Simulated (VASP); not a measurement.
# BaO (Fm-3m) in VASP: notebook

Runs on BaO. Level: PBE. Tasks: electric field gradients.

Everything below comes from runs of VASP 6.6.1. Logs are shortened: lines on timing, memory, paths and dates and some standing lists are left out, and cuts for length are marked.

### 1 The cell of the first run

It takes space group Fm-3m (No. 225, cubic). Conventional cell: a = 5.545 Å, b = 5.545 Å, c = 5.545 Å, α = 90.00°, β = 90.00°, γ = 90.00°. Within 3.7 Å of Ba (site symmetry m-3m) lie 6 O at 2.77 Å. Within 3.7 Å of O (site symmetry m-3m) lie 6 Ba at 2.77 Å.

### 2 Electric field gradients, PBE (21.32 Å³/atom)

INCAR reads:

```
PREC = Accurate
ENCUT = 1000
EDIFF = 1E-8
ISMEAR = -1
SIGMA = 0.02
LREAL = False
LASPH = True
NELM = 120
ALGO = Normal
ISIF = 2
LWAVE = False
LCHARG = False
GGA = PE
LEFG = True
NBANDS = 15
GGA_COMPAT = False
```

KPOINTS reads:

```
regular mesh
0
Gamma
  9 9 9
```

POSCAR reads:

```
BaO
1.0
    0.0000000000      2.7727283034      2.7727283034
    2.7727283034      0.0000000000      2.7727283034
    2.7727283034      2.7727283034      0.0000000000
Ba O
1 1
Direct
    0.0000000000      0.0000000000      0.0000000000
    0.5000000000      0.5000000000      0.5000000000
```

Potentials or basis: VASP PAW PBE potentials, release 64 (Ba_sv, O_h).

Run with:

```sh
$ cat potpaw_PBE.64/Ba_sv/POTCAR potpaw_PBE.64/O_h/POTCAR > POTCAR
$ mpirun -np 1 vasp_std > vasp.out
```

OUTCAR:

```text
PREC = Accurate
   ENCUT = 1000
   EDIFF = 1E-8
   ISMEAR = -1
   LREAL = False
   LASPH = True
   NELM = 120
   ISIF = 2
   GGA = PE

 ion  position               nearest neighbor table
   1  0.000  0.000  0.000-   2 2.77   2 2.77   2 2.77   2 2.77   2 2.77   2 2.77
   2  0.500  0.500  0.500-   1 2.77   1 2.77   1 2.77   1 2.77   1 2.77   1 2.77

  LATTYP: Found a face centered cubic cell.
 ALAT       =     5.5454566068

  Lattice vectors:

 A1 = (   0.0000000000,   2.7727283034,   2.7727283034)
 A2 = (   2.7727283034,   0.0000000000,   2.7727283034)
 A3 = (   2.7727283034,   2.7727283034,   0.0000000000)

Analysis of symmetry for initial positions (statically):
=====================================================================
 Subroutine PRICEL returns:
 Original cell was already a primitive cell.

 Routine SETGRP: Setting up the symmetry group for a
 face centered cubic supercell.

 Subroutine GETGRP returns: Found 48 space group operations
 (whereof 48 operations were pure point group operations)
 out of a pool of 48 trial point group operations.

The static configuration has the point symmetry O_h .

Analysis of symmetry for dynamics (positions and initial velocities):
=====================================================================
 Subroutine PRICEL returns:
 Original cell was already a primitive cell.

 Routine SETGRP: Setting up the symmetry group for a
 face centered cubic supercell.

 Subroutine GETGRP returns: Found 48 space group operations
 (whereof 48 operations were pure point group operations)
 out of a pool of 48 trial point group operations.

The dynamic configuration has the point symmetry O_h .

 Subroutine INISYM returns: Found 48 space group operations
 (whereof 48 operations are pure point group operations),
 and found     1 'primitive' translations

----------------------------------------------------------------------------------------

                                     Primitive cell

  volume of cell :      42.6336

  direct lattice vectors                    reciprocal lattice vectors
     0.000000000  2.772728303  2.772728303    -0.180327802  0.180327802  0.180327802
     2.772728303  0.000000000  2.772728303     0.180327802 -0.180327802  0.180327802
     2.772728303  2.772728303  0.000000000     0.180327802  0.180327802 -0.180327802

  length of vectors
     3.921229971  3.921229971  3.921229971     0.312336915  0.312336915  0.312336915

  position of ions in fractional coordinates (direct lattice)
     0.000000000  0.000000000  0.000000000
     0.500000000  0.500000000  0.500000000

  ion indices of the primitive-cell ions
   primitive index   ion index
                 1           1
                 2           2

----------------------------------------------------------------------------------------

 KPOINTS: regular mesh

Automatic generation of k-mesh.
 Grid dimensions read from file:
 generate k-points for:    9    9    9

 Generating k-lattice:

  Cartesian coordinates                     Fractional coordinates (reciprocal lattice)
    -0.020036422  0.020036422  0.020036422     0.111111111  0.000000000  0.000000000
     0.020036422 -0.020036422  0.020036422     0.000000000  0.111111111  0.000000000
     0.020036422  0.020036422 -0.020036422     0.000000000  0.000000000  0.111111111

  Length of vectors
     0.034704102  0.034704102  0.034704102

  Shift w.r.t. Gamma in fractional coordinates (k-lattice)
     0.000000000  0.000000000  0.000000000

 Subroutine IBZKPT returns following result:
 ===========================================

 Found     35 irreducible k-points:

 Following reciprocal coordinates:
            Coordinates               Weight
  0.000000  0.000000  0.000000      1.000000
  0.111111  0.000000  0.000000      8.000000
  0.222222  0.000000  0.000000      8.000000
  0.333333  0.000000  0.000000      8.000000
  0.444444  0.000000  0.000000      8.000000
  0.111111  0.111111  0.000000      6.000000
[... 16 lines left out ...]
 -0.333333  0.333333  0.000000     12.000000
  0.444444  0.444444  0.000000      6.000000
 [... further k-points ...]
   k-points           NKPTS =     35   k-points in BZ     NKDIM =     35   number of bands    NBANDS=     15
   number of dos      NEDOS =    301   number of ions     NIONS =      2
   total plane-waves  NPLWV =  64000
   dimension x,y,z NGX =    40 NGY =   40 NGZ =   40
   dimension x,y,z NGXF=    80 NGYF=   80 NGZF=   80
   ions per type =               1   1
   NGX,Y,Z   is equivalent  to a cutoff of  16.96, 16.96, 16.96 a.u.
   NGXF,Y,Z  is equivalent  to a cutoff of  33.92, 33.92, 33.92 a.u.
 SYSTEM =  unknown system
   PREC   = accura    normal or accurate (medium, high low for compatibility)
   ISTART =      0    job   : 0-new  1-cont  2-samecut
   ICHARG =      2    charge: 1-file 2-atom 10-const
   ISPIN  =      1    spin polarized calculation?
   LNONCOLLINEAR =      F non collinear calculations
   LSORBIT =      F    spin-orbit coupling
   LASPH  =      T    aspherical Exc in radial PAW
   ENCUT  = 1000.0 eV  73.50 Ry    8.57 a.u.  10.11 10.11 10.11*2*pi/ulx,y,z
   NELM   =    120;   NELMIN=  2; NELMDL= -5     # of ELM steps
   EDIFF  = 0.1E-07   stopping-criterion for ELM
   LREAL  =      F    real-space projection
   EDIFFG = 0.1E-06   stopping-criterion for IOM
   NSW    =      0    number of steps for IOM
   IBRION =     -1    ionic relax: 0-MD 1-quasi-New 2-CG
   NFREE  =      0    steps in history (QN), initial steepest desc. (CG)
   ISIF   =      2    stress and relaxation
   ISYM   =      2    0-nonsym 1-usesym 2-fastsym
   POTIM  = 0.5000    time-step for ionic-motion
   TEBEG  =    0.0;   TEEND  =   0.0 temperature during run
   PSTRESS=    0.0 pullay stress
   NELECT =      16.0000    total number of electrons
   NUPDOWN=      -1.0000    fix difference up-down
   EMIN   =  10.00;   EMAX   =-10.00  energy-range for DOS
   EFERMI =   0.00;   METHOD = LEGACY
   ISMEAR =    -1;   SIGMA  =   0.02  broadening in eV -4-tet -1-fermi 0-gaus
   EFERMI_NEDOS =   21; number of points for ismear=-14 and -15
   IALGO  =     38    algorithm
   IMIX   =      4    mixing-type and parameters
     AMIX     =   0.40;   BMIX     =  1.00
     AMIX_MAG =   1.60;   BMIX_MAG =  1.00
  volume/ion in A,a.u.               =      21.32       143.85
  Fermi-wavevector in a.u.,A,eV,Ry     =   1.180858  2.231497 18.972298  1.394425
  Thomas-Fermi vector in A             =   2.317142
   LORBIT       =      0    0 simple, 1 ext, 2 COOP (PROOUT), +10 PAW based schemes
   GGA     = PE    functional components
   LHFCALC =     F    Hartree Fock is set to
   AEXX    =    0.0000 exact exchange contribution
   IVDW    =     0    specifies the selected vdW correction
   LEPSILON=     F    determine dielectric tensor
   LRPA    =     F    only Hartree local field effects (RPA)
 non-spin polarized calculation
  energy-cutoff  :     1000.00
  volume of cell :       42.63
 maximum number of plane-waves:      3119
   NGX = 21   NGY = 21   NGZ = 21

 number of electron      16.0000000 magnetization

 Free energy of the ion-electron system (eV)
  ---------------------------------------------------
  ext. energy  EPLUGINS =         0.00000000
  ---------------------------------------------------
  free energy    TOTEN  =       -11.80267629 eV

  energy without entropy =      -11.80267629  energy(sigma->0) =      -11.80267629

 E-fermi :   2.4295     XC(G=0):  -9.6052

 val. band max:        2.0011364339   @ k =  -0.4444   0.4444   0.0000
 cond. band min:       4.0720087825   @ k =   0.4444   0.4444   0.0000
 fundamental gap:      2.0708723487
 Fermi energy:         2.4294731411

 k-point     1 :       0.0000    0.0000    0.0000
  band No.  band energies     occupation
      1     -23.8783      2.00000
      2     -12.9735      2.00000
      3      -8.3995      2.00000
      4      -8.3995      2.00000
      5      -8.3995      2.00000
      6       1.6989      2.00000
      7       1.6989      2.00000
      8       1.6989      2.00000
      9       5.5665      0.00000
     10       6.7179      0.00000
     11       6.7179      0.00000
     12       6.7179      0.00000
     13       8.9750      0.00000
     14       8.9750      0.00000
[... 401 lines left out ...]
      2     -13.1653      2.00000
      3      -9.7643      2.00000
      4      -8.9579      2.00000
      5      -8.9579      2.00000
      6       1.8646      2.00000
      7       1.8646      2.00000
      8       1.8913      2.00000
      9       4.0720      0.00000
     10       8.0156      0.00000
     11      10.8212      0.00000
     12      11.2831      0.00000
     13      11.5237      0.00000
     14      11.5237      0.00000
     15      15.7105      0.00000

 [... further k-points ...]

------------------------ aborting loop because EDIFF is reached ----------------------------------------

  FORCE on cell =-STRESS in cart. coord.  units (eV):
  Direction    XX          YY          ZZ          XY          YZ          ZX
  --------------------------------------------------------------------------------------
  -------------------------------------------------------------------------------------
  Total        0.7491314      0.7491314      0.7491314      0.0000000     -0.0000000     -0.0000000
  in kB       28.1524794     28.1524794     28.1524794      0.0000000     -0.0000000     -0.0000000
  external PRESSURE =      28.1524794 kB  Pullay stress =       0.0000000 kB

 VOLUME and BASIS-vectors are now :
 -----------------------------------------------------------------------------
  energy-cutoff  :     1000.00
  volume of cell :       42.63
      direct lattice vectors                 reciprocal lattice vectors
     0.000000000  2.772728303  2.772728303    -0.180327802  0.180327802  0.180327802
     2.772728303  0.000000000  2.772728303     0.180327802 -0.180327802  0.180327802
     2.772728303  2.772728303  0.000000000     0.180327802  0.180327802 -0.180327802

 POSITION                                       TOTAL-FORCE (eV/Angst)
 -----------------------------------------------------------------------------------
      0.00000      0.00000      0.00000        -0.000000      0.000000      0.000000
      2.77273      2.77273      2.77273         0.000000     -0.000000     -0.000000
 -----------------------------------------------------------------------------------
    total drift:                                0.000000     -0.000000      0.000000

  FREE ENERGIE OF THE ION-ELECTRON SYSTEM (eV)
  ---------------------------------------------------
  free  energy   TOTEN  =       -11.8026762945 eV

  energy  without entropy=      -11.8026762945  energy(sigma->0) =      -11.80267629

 Electric field gradients (V/A^2)
---------------------------------------------------------------------
 ion       V_xx      V_yy      V_zz      V_xy      V_xz      V_yz
---------------------------------------------------------------------
   1       0.000     0.000     0.000    -0.000    -0.000    -0.000
   2       0.000    -0.000    -0.000    -0.004    -0.004    -0.004
---------------------------------------------------------------------

 Electric field gradients after diagonalization (V/A^2)
 (convention: |V_zz| > |V_xx| > |V_yy|)
----------------------------------------------------------------------
 ion       V_xx      V_yy      V_zz     asymmetry (V_yy - V_xx)/ V_zz
----------------------------------------------------------------------
   1       0.000     0.000    -0.000       0.000
   2       0.004     0.004    -0.008       0.000
----------------------------------------------------------------------

           NMR quadrupolar parameters

 Cq : quadrupolar parameter    Cq=e*Q*V_zz/h
 eta: asymmetry parameters     (V_yy - V_xx)/ V_zz
 Q  : nuclear electric quadrupole moment in mb (millibarn)
----------------------------------------------------------------------
 ion       Cq(MHz)       eta       Q (mb)
----------------------------------------------------------------------
   1      -0.000       0.000       1.000
   2      -0.000       0.000       1.000
----------------------------------------------------------------------
```

Run time: 98 s. Hardware: 1 thread of Intel Xeon Platinum 8259CL at 2.50GHz (Skylake/Cascade Lake), shared host; peak memory 0.28 GiB.

What came out:

| Item | Value |
| --- | --- |
| Free energy | -11.8027 eV |
| Pressure | 2.8 GPa |
| Band gap on the k mesh | 2.07 eV (least direct gap 2.18 eV) |
| Largest electric field gradient by atom | under 0.05 V/Å² on every atom |

Caveat: spin-orbit coupling is left out, which moves the levels of the heavy elements; an odd mesh through Γ misses points on the zone boundary, where band edges can lie.

### 3 Electric field gradients, PBE (21.84 Å³/atom)

This run uses another cell than the first one, of 21.84 Å³/atom.

INCAR reads:

```
PREC     = Accurate       # precision mode
ENCUT    = 1000           # plane-wave cutoff, eV
EDIFF    = 1E-8           # SCF threshold, eV
ISMEAR   = -1             # smearing method
SIGMA    = 0.02           # smearing width, eV
LREAL    = F              # projectors in reciprocal space
LASPH    = T              # aspherical terms in the spheres
NELM     = 120            # most SCF steps
ALGO     = Normal         # electronic algorithm
ISIF     = 2              # what is computed and relaxed
LWAVE    = F              # write WAVECAR
LCHARG   = F              # write CHGCAR
GGA      = PE             # functional
LEFG     = T            
NBANDS   = 15             # bands
GGA_COMPAT= F
```

KPOINTS is that of step 2.

POSCAR reads:

```
BaO
1.0
    0.0000000000      2.7950899812      2.7950899812
    2.7950899812      0.0000000000      2.7950899812
    2.7950899812      2.7950899812      0.0000000000
Ba O
1 1
Direct
    0.0000000000      0.0000000000      0.0000000000
    0.5000000000      0.5000000000      0.5000000000
```

Potentials or basis: VASP PAW PBE potentials, release 64 (Ba_sv, O_h).

Run with:

```sh
$ cat potpaw_PBE.64/Ba_sv/POTCAR potpaw_PBE.64/O_h/POTCAR > POTCAR
$ mpirun -np 1 vasp_std > vasp.out
```

OUTCAR:

```text
PREC = Accurate
   ENCUT = 1000
   EDIFF = 1E-8
   ISMEAR = -1
   LREAL = F
   LASPH = T
   NELM = 120
   ISIF = 2
   GGA = PE

 ion  position               nearest neighbor table
   1  0.000  0.000  0.000-   2 2.80   2 2.80   2 2.80   2 2.80   2 2.80   2 2.80
   2  0.500  0.500  0.500-   1 2.80   1 2.80   1 2.80   1 2.80   1 2.80   1 2.80

  LATTYP: Found a face centered cubic cell.
 ALAT       =     5.5901799624

  Lattice vectors:

 A1 = (   0.0000000000,   2.7950899812,   2.7950899812)
 A2 = (   2.7950899812,   0.0000000000,   2.7950899812)
[... 644 lines left out ...]
  ---------------------------------------------------
  free  energy   TOTEN  =       -11.8148738545 eV

  energy  without entropy=      -11.8148738545  energy(sigma->0) =      -11.81487385

 Electric field gradients (V/A^2)
---------------------------------------------------------------------
 ion       V_xx      V_yy      V_zz      V_xy      V_xz      V_yz
---------------------------------------------------------------------
   1      -0.000    -0.000     0.000     0.000     0.000     0.000
   2      -0.000    -0.000     0.000    -0.002    -0.002    -0.002
---------------------------------------------------------------------

 Electric field gradients after diagonalization (V/A^2)
 (convention: |V_zz| > |V_xx| > |V_yy|)
----------------------------------------------------------------------
 ion       V_xx      V_yy      V_zz     asymmetry (V_yy - V_xx)/ V_zz
----------------------------------------------------------------------
   1      -0.000    -0.000     0.000       0.000
   2       0.002     0.002    -0.005       0.000
----------------------------------------------------------------------

           NMR quadrupolar parameters

 Cq : quadrupolar parameter    Cq=e*Q*V_zz/h
 eta: asymmetry parameters     (V_yy - V_xx)/ V_zz
 Q  : nuclear electric quadrupole moment in mb (millibarn)
----------------------------------------------------------------------
 ion       Cq(MHz)       eta       Q (mb)
----------------------------------------------------------------------
   1       0.000       0.000       1.000
   2      -0.000       0.000       1.000
----------------------------------------------------------------------
```

OSZICAR:

```text
N       E                     dE             d eps       ncg     rms          rms(c)
DAV:   1     0.124023579921E+03    0.12402E+03   -0.11162E+04  1050   0.165E+03
DAV:   2    -0.361442407092E+01   -0.12764E+03   -0.11114E+03  1501   0.249E+02
DAV:   3    -0.142090330549E+02   -0.10595E+02   -0.10424E+02  1330   0.727E+01
DAV:   4    -0.144079986947E+02   -0.19897E+00   -0.19890E+00  1212   0.101E+01
DAV:   5    -0.144123150707E+02   -0.43164E-02   -0.43161E-02  1337   0.152E+00    0.967E+00
DAV:   6    -0.120742759695E+02    0.23380E+01   -0.87122E+00  1288   0.210E+01    0.626E+00
DAV:   7    -0.118373256850E+02    0.23695E+00   -0.74627E-01  1183   0.709E+00    0.228E+00
DAV:   8    -0.118185523575E+02    0.18773E-01   -0.14662E-01  1169   0.417E+00    0.511E-01
DAV:   9    -0.118132297197E+02    0.53226E-02   -0.11159E-02  1385   0.101E+00    0.190E-01
DAV:  10    -0.118148387400E+02   -0.16090E-02   -0.32968E-03  1099   0.541E-01    0.366E-02
DAV:  11    -0.118148649417E+02   -0.26202E-04   -0.18742E-04  1337   0.112E-01    0.224E-02
DAV:  12    -0.118148716185E+02   -0.66768E-05   -0.29676E-05  1148   0.598E-02    0.479E-03
DAV:  13    -0.118148735012E+02   -0.18827E-05   -0.43936E-06  1378   0.198E-02    0.304E-03
DAV:  14    -0.118148739233E+02   -0.42209E-06   -0.21132E-06  1127   0.143E-02    0.166E-03
DAV:  15    -0.118148738757E+02    0.47666E-07   -0.16031E-07  1436   0.342E-03    0.455E-04
DAV:  16    -0.118148738525E+02    0.23186E-07   -0.23202E-08  1218   0.184E-03    0.173E-04
DAV:  17    -0.118148738545E+02   -0.20113E-08   -0.38377E-09   798   0.703E-04
   1 F= -.11814874E+02 E0= -.11814874E+02  d E =-.384699E-11
```

Run time: 67 s. Hardware: 1 thread of AMD EPYC 7R13 (Zen 3), shared host; peak memory 0.24 GiB.

What came out:

```
Free energy                             : -11.8149 eV
Pressure                                : 1.0 GPa
Band gap on the k mesh                  : 2.15 eV (least direct gap 2.25 eV)
Largest electric field gradient by atom : under 0.05 V/Å² on every atom
```

Caveat: spin-orbit coupling is left out, which moves the levels of the heavy elements; an odd mesh through Γ misses points on the zone boundary, where band edges can lie.

(Part 1 of 2 ends here.)
